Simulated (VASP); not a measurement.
A run of VASP 6.6.1 is set up as follows.

INCAR

```
PREC = Accurate ; ENCUT = 520
EDIFF = 1E-7 ; ISMEAR = 0
SIGMA = 0.05 ; LREAL = False
LASPH = True ; NELM = 100
ALGO = Normal ; ISIF = 2
LWAVE = False ; LCHARG = True
GGA = PS ; LELF = True
LVHAR = True ; NBANDS = 20
```

The input KPOINTS:

```
regular mesh
0
Gamma
  8 8 8
```

The input POSCAR:

```
ZrSi3
1.0
    3.9507739786      0.0000000000      0.0000000000
    0.0000000000      3.9507739786      0.0000000000
    0.0000000000      0.0000000000      3.9507739786
Zr Si
1 3
Direct
    0.0000000000      0.0000000000      0.0000000000
    0.0000000000      0.5000000000      0.5000000000
    0.5000000000      0.5000000000      0.0000000000
    0.5000000000      0.0000000000      0.5126557480
```

Potentials or basis: VASP PAW PBE potentials, release 64 (Zr_sv, Si).

Command:

```sh
$ cat potpaw_PBE.64/Zr_sv/POTCAR potpaw_PBE.64/Si/POTCAR > POTCAR
$ mpirun -np 1 vasp_std > vasp.out
```

Task: Estimate the band gap on the k mesh.

Result: Zero (band 12 reaches 12.42 eV, above the bottom of band 13 at 9.99 eV).

Task: Predict the pressure.

Result: 0.2 GPa.

Task: What does it give for the largest force?

Result: 0.323 eV/Å.

Forces in eV/Å, atoms in the order of the input:
```
Zr   0.000  0.000  0.249
Si   0.000  0.000  0.022
Si   0.000  0.000  0.051
Si   0.000  0.000 -0.323
```

Caveat: the cell differs from its parent crystal (atom 4 (Si) moved 0.05 Å along z); the PAW data sets were made with another functional, which shifts forces and pressure a little.

Run time: the PBEsol single point behind this (4 atoms in its input) needed 69 s on one MPI rank of Intel Xeon Platinum 8488C (Sapphire Rapids). The host was shared with other jobs.
